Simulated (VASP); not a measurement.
# CsB3C2 (Amm2) in VASP: relaxation of cell and atoms with PBE

Aim: the relaxation of cell and atoms of CsB3C2 with PBE.

Program: VASP 6.6.1. These are calculated values, not measurements. Logs are shortened: lines on timing, memory, paths and dates and some standing lists are left out, and cuts for length are marked.

### 1 The cell of the first run

Symmetry: Amm2, No. 38, orthorhombic system. The conventional cell has a = 5.084 Å, b = 4.504 Å, c = 9.440 Å, α = 90.00°, β = 90.00°, γ = 90.00°. Within 4.8 Å of Cs (site symmetry mm2) lie 18 B at 3.46 to 4.77 Å and 12 C at 3.48 to 4.71 Å and 2 Cs at 4.50 Å. Within 1.9 Å of B (site symmetry mm2) lie 2 C at 1.43 to 1.45 Å. Within 2.1 Å of B (site symmetry m) lie 2 C at 1.54 Å and 1 B at 1.61 Å. Within 1.9 Å of C (site symmetry mm2) lie 3 B at 1.43 to 1.54 Å. C (site symmetry mm2) has 3 B at 1.45 to 1.54 Å within 1.9 Å.

### 2 Relaxation of cell and atoms, PBE

Input file INCAR:

```
PREC = Accurate
ENCUT = 600
EDIFF = 1E-6
ISMEAR = 0
SIGMA = 0.02
LREAL = F
LASPH = T
NELM = 80
ALGO = Normal
ISIF = 3
LWAVE = F
LCHARG = F
GGA = PE
IBRION = 2
NSW = 100
EDIFFG = -0.01
```

Input file KPOINTS:

```
Automatic mesh
0
Gamma
  6 8 8
```

Input file POSCAR:

```
CsB3C2
1.0
    5.0840124789      0.0000000000      0.0000000000
    0.0000000000      2.2518180756      4.7198156041
    0.0000000000     -2.2518180756      4.7198156041
Cs B C
1 3 2
Direct
    0.5000000000      0.0465638510      0.0465638510
    0.0000000000      0.4747350147      0.4747350147
    0.0000000000      0.9436274936      0.5871907957
    0.0000000000      0.5871907957      0.9436274936
    0.0000000000      0.6262760688      0.6262760688
    0.0000000000      0.3216067763      0.3216067763
```

Potentials or basis: VASP PAW PBE potentials, release 64 (Cs_sv, B, C).

Launch:

```bash
cat potpaw_PBE.64/Cs_sv/POTCAR potpaw_PBE.64/B/POTCAR potpaw_PBE.64/C/POTCAR > POTCAR
mpirun -np 1 vasp_std > vasp.out
```

OUTCAR:

```text
PREC = Accurate
   ENCUT = 600
   EDIFF = 1E-6
   ISMEAR = 0
   LREAL = F
   LASPH = T
   NELM = 80
   ISIF = 3
   GGA = PE
   IBRION = 2
   NSW = 100
   EDIFFG = -0.01

 ion  position               nearest neighbor table
   1  0.500  0.047  0.047-
   2  0.000  0.475  0.475-   5 1.43   6 1.45
   3  0.000  0.944  0.587-   5 1.54   6 1.54   4 1.61
   4  0.000  0.587  0.944-   5 1.54   6 1.54   3 1.61
   5  0.000  0.626  0.626-   2 1.43   3 1.54   4 1.54
   6  0.000  0.322  0.322-   2 1.45   3 1.54   4 1.54

  LATTYP: Found a base centered orthorhombic cell.
 ALAT       =     4.5036361512
 B/A-ratio  =     2.0960021839
 C/A-ratio  =     1.1288683873

  Lattice vectors:

 A1 = (   0.0000000000,   2.2518180756,  -4.7198156041)
 A2 = (   0.0000000000,   2.2518180756,   4.7198156041)
 A3 = (   5.0840124789,   0.0000000000,   0.0000000000)

Analysis of symmetry for initial positions (statically):
=====================================================================
 Subroutine PRICEL returns:
 Original cell was already a primitive cell.

 Routine SETGRP: Setting up the symmetry group for a
 base centered orthorhombic supercell.

 Subroutine GETGRP returns: Found  4 space group operations
 (whereof  4 operations were pure point group operations)
 out of a pool of  8 trial point group operations.

The static configuration has the point symmetry C_2v.

Analysis of symmetry for dynamics (positions and initial velocities):
=====================================================================
 Subroutine PRICEL returns:
 Original cell was already a primitive cell.

 Routine SETGRP: Setting up the symmetry group for a
 base centered orthorhombic supercell.

 Subroutine GETGRP returns: Found  4 space group operations
 (whereof  4 operations were pure point group operations)
 out of a pool of  8 trial point group operations.

The dynamic configuration has the point symmetry C_2v.

 Subroutine INISYM returns: Found  4 space group operations
 (whereof  4 operations are pure point group operations),
 and found     1 'primitive' translations

----------------------------------------------------------------------------------------

                                     Primitive cell

  volume of cell :     108.0675

  direct lattice vectors                    reciprocal lattice vectors
     5.084012479  0.000000000  0.000000000     0.196695033  0.000000000  0.000000000
     0.000000000  2.251818076  4.719815604     0.000000000  0.222042804  0.105936342
     0.000000000 -2.251818076  4.719815604     0.000000000 -0.222042804  0.105936342

  length of vectors
     5.084012479  5.229468805  5.229468805     0.196695033  0.246019340  0.246019340

  position of ions in fractional coordinates (direct lattice)
     0.500000000  0.046563851  0.046563851
     0.000000000  0.474735015  0.474735015
     0.000000000  0.943627494  0.587190796
     0.000000000  0.587190796  0.943627494
     0.000000000  0.626276069  0.626276069
     0.000000000  0.321606776  0.321606776

  ion indices of the primitive-cell ions
   primitive index   ion index
                 1           1
                 2           2
                 3           3
                 4           4
                 5           5
                 6           6

----------------------------------------------------------------------------------------

 KPOINTS: Automatic mesh

Automatic generation of k-mesh.
 Grid dimensions read from file:
 generate k-points for:    6    8    8

 Generating k-lattice:

  Cartesian coordinates                     Fractional coordinates (reciprocal lattice)
     0.032782505  0.000000000  0.000000000     0.166666667  0.000000000  0.000000000
     0.000000000  0.027755351  0.013242043     0.000000000  0.125000000  0.000000000
     0.000000000 -0.027755351  0.013242043     0.000000000  0.000000000  0.125000000

  Length of vectors
     0.032782505  0.030752417  0.030752417

  Shift w.r.t. Gamma in fractional coordinates (k-lattice)
     0.000000000  0.000000000  0.000000000

 Subroutine IBZKPT returns following result:
 ===========================================

 Found     84 irreducible k-points:

 Following reciprocal coordinates:
            Coordinates               Weight
  0.000000  0.000000  0.000000      1.000000
  0.166667  0.000000  0.000000      2.000000
  0.333333  0.000000  0.000000      2.000000
  0.500000  0.000000  0.000000      1.000000
  0.000000  0.125000  0.000000      4.000000
  0.166667  0.125000  0.000000      8.000000
[... 16 lines left out ...]
  0.333333  0.125000  0.125000      4.000000
  0.500000  0.125000  0.125000      2.000000
 [... further k-points ...]
   k-points           NKPTS =     84   k-points in BZ     NKDIM =     84   number of bands    NBANDS=     17
   number of dos      NEDOS =    301   number of ions     NIONS =      6
   total plane-waves  NPLWV =  74088
   dimension x,y,z NGX =    42 NGY =   42 NGZ =   42
   dimension x,y,z NGXF=    84 NGYF=   84 NGZF=   84
   ions per type =               1   3   2
   NGX,Y,Z   is equivalent  to a cutoff of  13.73, 13.35, 13.35 a.u.
   NGXF,Y,Z  is equivalent  to a cutoff of  27.47, 26.70, 26.70 a.u.
 SYSTEM =  unknown system
   PREC   = accura    normal or accurate (medium, high low for compatibility)
   ISTART =      0    job   : 0-new  1-cont  2-samecut
   ICHARG =      2    charge: 1-file 2-atom 10-const
   ISPIN  =      1    spin polarized calculation?
   LNONCOLLINEAR =      F non collinear calculations
   LSORBIT =      F    spin-orbit coupling
   LASPH  =      T    aspherical Exc in radial PAW
   ENCUT  =  600.0 eV  44.10 Ry    6.64 a.u.  10.15 10.44 10.44*2*pi/ulx,y,z
   NELM   =     80;   NELMIN=  2; NELMDL= -5     # of ELM steps
   EDIFF  = 0.1E-05   stopping-criterion for ELM
   LREAL  =      F    real-space projection
   EDIFFG = -.1E-01   stopping-criterion for IOM
   NSW    =    100    number of steps for IOM
   IBRION =      2    ionic relax: 0-MD 1-quasi-New 2-CG
   NFREE  =      1    steps in history (QN), initial steepest desc. (CG)
   ISIF   =      3    stress and relaxation
   ISYM   =      2    0-nonsym 1-usesym 2-fastsym
   POTIM  = 0.5000    time-step for ionic-motion
   TEBEG  =    0.0;   TEEND  =   0.0 temperature during run
   PSTRESS=    0.0 pullay stress
   NELECT =      26.0000    total number of electrons
   NUPDOWN=      -1.0000    fix difference up-down
   EMIN   =  10.00;   EMAX   =-10.00  energy-range for DOS
   EFERMI =   0.00;   METHOD = LEGACY
   ISMEAR =     0;   SIGMA  =   0.02  broadening in eV -4-tet -1-fermi 0-gaus
   EFERMI_NEDOS =   21; number of points for ismear=-14 and -15
   IALGO  =     38    algorithm
   IMIX   =      4    mixing-type and parameters
     AMIX     =   0.40;   BMIX     =  1.00
     AMIX_MAG =   1.60;   BMIX_MAG =  1.00
  volume/ion in A,a.u.               =      18.01       121.55
  Fermi-wavevector in a.u.,A,eV,Ry     =   1.018203  1.924124 14.105663  1.036737
  Thomas-Fermi vector in A             =   2.151647
   LORBIT       =      0    0 simple, 1 ext, 2 COOP (PROOUT), +10 PAW based schemes
   GGA     = PE    functional components
   LHFCALC =     F    Hartree Fock is set to
   AEXX    =    0.0000 exact exchange contribution
   IVDW    =     0    specifies the selected vdW correction
   LEPSILON=     F    determine dielectric tensor
   LRPA    =     F    only Hartree local field effects (RPA)
 conjugate gradient relaxation of ions
 non-spin polarized calculation
 Gauss-broadening in eV      SIGMA  =   0.02
  energy-cutoff  :      600.00
  volume of cell :      108.07
 maximum number of plane-waves:      3632
 NGX is ok and might be reduce to    42

--------------------------------------- Ionic step        1  -------------------------------------------

 number of electron      26.0000001 magnetization

 Free energy of the ion-electron system (eV)
  ---------------------------------------------------
  ext. energy  EPLUGINS =         0.00000000
  ---------------------------------------------------
  free energy    TOTEN  =       -38.43791066 eV

  energy without entropy =      -38.43791066  energy(sigma->0) =      -38.43791066

------------------------ aborting loop because EDIFF is reached ----------------------------------------

  FORCE on cell =-STRESS in cart. coord.  units (eV):
  Direction    XX          YY          ZZ          XY          YZ          ZX
  --------------------------------------------------------------------------------------
  -------------------------------------------------------------------------------------
  Total        0.2057635      0.0368433      0.0637517      0.0000000      0.0000000      0.0000000
  in kB        3.0505910      0.5462281      0.9451649      0.0000000      0.0000000      0.0000000
  external PRESSURE =       1.5139947 kB  Pullay stress =       0.0000000 kB
[... 265 lines left out ...]
  energy  without entropy=      -38.4388130420  energy(sigma->0) =      -38.43881304

--------------------------------------- Ionic step        8  -------------------------------------------

 number of electron      26.0000000 magnetization

 Free energy of the ion-electron system (eV)
  ---------------------------------------------------
  ext. energy  EPLUGINS =         0.00000000
  ---------------------------------------------------
  free energy    TOTEN  =       -38.43882897 eV

  energy without entropy =      -38.43882897  energy(sigma->0) =      -38.43882897

 E-fermi :   2.0477     XC(G=0):  -8.3728

 val. band max:        1.9265349274   @ k =   0.0000   0.0000   0.0000
 cond. band min:       2.6948479591   @ k =   0.5000  -0.1250   0.1250
 fundamental gap:      0.7683130317
 Fermi energy:         2.0476588130

 k-point     1 :       0.0000    0.0000    0.0000
  band No.  band energies     occupation
      1     -19.9493      2.00000
      2     -11.7937      2.00000
      3      -9.8684      2.00000
      4      -6.8513      2.00000
      5      -6.8143      2.00000
      6      -6.6924      2.00000
[... 9 lines left out ...]
     16       5.8757      0.00000
     17       6.2397      0.00000
[... 443 lines left out ...]
      1     -19.9380      2.00000
      2     -11.8354      2.00000
      3      -9.9500      2.00000
      4      -6.9450      2.00000
      5      -6.7715      2.00000
      6      -6.6400      2.00000
[... 9 lines left out ...]
     16       5.6181      0.00000
     17       5.7672      0.00000

 [... further k-points ...]

------------------------ aborting loop because EDIFF is reached ----------------------------------------

  FORCE on cell =-STRESS in cart. coord.  units (eV):
  Direction    XX          YY          ZZ          XY          YZ          ZX
  --------------------------------------------------------------------------------------
  -------------------------------------------------------------------------------------
  Total        0.0202222      0.0027313      0.0357906      0.0000000      0.0000000      0.0000000
  in kB        0.2973946      0.0401676      0.5263487      0.0000000      0.0000000      0.0000000
  external PRESSURE =       0.2879703 kB  Pullay stress =       0.0000000 kB
[... 21 lines left out ...]
  FREE ENERGIE OF THE ION-ELECTRON SYSTEM (eV)
  ---------------------------------------------------
  free  energy   TOTEN  =       -38.4388289703 eV

  energy  without entropy=      -38.4388289703  energy(sigma->0) =      -38.43882897

 reached required accuracy - stopping structural energy minimisation
```

It took 17 min on 1 thread of Intel Xeon 6975P-C, shared host; peak memory 0.41 GiB.

What came out:

```
Free energy                           : -38.4388 eV
Relaxed volume                        : 18.16 Å³/atom
Relaxed cell                          : a = 5.126 Å, b = 5.229 Å, c = 5.229 Å, α = 51.01°, β = 90.00°, γ = 90.00°
Space group after relaxing (to 0.1 Å) : Amm2 (No. 38)
Energy gained by relaxing             : 0.2 meV/atom
Ionic steps                           : 8
Pressure after relaxing               : 0.0 GPa
Largest force after relaxing          : 0.006 eV/Å
Band gap on the k mesh                : 0.77 eV (least direct gap 1.18 eV)
```

Forces on the atoms (eV/Å):
```
Cs   0.000  0.000  0.002
B    0.000  0.000  0.005
B    0.000 -0.005 -0.004
B    0.000  0.005 -0.004
C    0.000  0.000 -0.002
C    0.000  0.000  0.003
```

The path:
| step | energy change (eV) | largest force (eV/Å) | pressure (GPa) | volume (Å³) |
| --- | --- | --- | --- | --- |
| 1 | 0.0000 | 0.0272 | 0.15 | 108.07 |
| 2 | -0.0003 | 0.0488 | 0.01 | 108.33 |
| 3 | -0.0003 | 0.0648 | -0.02 | 108.39 |
| 4 | -0.0005 | 0.0356 | -0.02 | 108.49 |
| 5 | -0.0007 | 0.0671 | -0.02 | 108.75 |
| 6 | -0.0009 | 0.0345 | 0.00 | 108.84 |
| 7 | -0.0009 | 0.0251 | 0.02 | 108.91 |
| 8 | -0.0009 | 0.0065 | 0.03 | 108.94 |

Final structure:
```xyz
6
Lattice="5.1257 0.0000 0.0000 0.0000 2.2517 4.7197 0.0000 -2.2517 4.7197" Properties=species:S:1:pos:R:3 pbc="T T T"
Cs    2.5629    0.0000    0.4392
B     0.0000    0.0000    4.4808
B     0.0000    0.8025    7.2259
B     0.0000   -0.8025    7.2259
C     0.0000    0.0000    5.9112
C     0.0000    0.0000    3.0353
```

Levels at points of the mesh, in eV from the valence-band top:
```
           k point  band 9  band 10  band 11  band 12  band 13  band 14  band 15  band 16  band 17
(0.00, 0.00, 0.00)   -4.96    -3.98    -3.45    -1.28     0.00     1.41     2.04     3.95     4.31
(0.50, 0.00, 0.00)   -5.09    -4.67    -3.68    -1.24    -0.29     0.88     3.36     3.57     4.22
(0.00, 0.50, 0.00)   -5.46    -3.65    -2.31    -2.01    -0.80     1.19     2.71     3.40     5.21
(0.50, 0.50, 0.00)   -5.48    -3.22    -2.44    -2.11    -0.80     1.41     3.16     4.29     4.91
(0.00, 0.50, 0.50)   -4.86    -3.59    -2.36    -2.32    -1.55     2.01     3.08     3.69     4.57
(0.50, 0.50, 0.50)   -4.75    -3.44    -2.86    -2.41    -1.44     1.90     4.11     4.12     4.37
```

Caveat: spin-orbit coupling is left out, which moves the levels of the heavy elements. A k mesh can miss the band edges.
